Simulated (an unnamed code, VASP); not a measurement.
One calculation of Sc2SiF2, two programs

```
Sc Si F
1.0
     4.32682    0.00000    0.00000
     0.00000    4.32682    0.00000
     0.00000    0.00000    4.12994
Sc Si F
2 1 2
Direct
  0.50000 0.00000 0.18374
  0.00000 0.50000 0.18374
  0.00000 0.00000 0.64941
  0.50000 0.00000 0.67693
  0.00000 0.50000 0.67693
```

Alike in both runs: task relaxation of cell and atoms; functional PBE; k mesh 4 × 4 × 4; occupations gaussian, width 0.1 eV; no spin polarisation.

|  | VASP | unnamed code |
| --- | --- | --- |
| version | VASP 6.6.1 | unnamed code |
| potentials or method | VASP PAW PBE potentials, release 64 (Sc_sv, Si, F), cutoff 600 eV | scalar-relativistic, plane waves, PAW |
| valence electrons in the cell | 40 | 40 |

VASP gave:

```
gap on the k mesh at the Fermi level, each at its own relaxed structure (eV) : none
relaxed volume (Å³/atom)                                                     : 23.04
relaxed cell length with the largest relative difference (Å)                 : 5.335
```

Problem. Which values does the unnamed code return?

Solution. gap on the k mesh at the Fermi level, each at its own relaxed structure (eV): none; relaxed volume (Å³/atom): 23.91; relaxed cell length with the largest relative difference (Å): 5.448.

A gap of «none» marks a metal or a gap that the smearing closes.

The k mesh is coarse, so the values compare programs but aren't converged. Noted on VASP's run: the volume moved by over 15 %.

Cost of the runs:

|  | VASP | unnamed code |
| --- | --- | --- |
| wall time | not given | 148 s |
| run on | 1 core | 1 thread |
| processor | AMD EPYC 9R45 (Zen 5) | Intel Xeon at 2.5 GHz (Skylake/Cascade Lake) |
| launch command | `mpirun -np 1 vasp_std > vasp.out` | `dft run input.yaml --threads 1 --pin off --max-ram 2560MiB --backend cpu --events-out ev --progress --plain --runs-dir out` |

Each run was timed once on a host shared with other jobs, which can slow it. The unnamed code's time covers its whole relaxation, of 18 steps. The unnamed code was a development build.
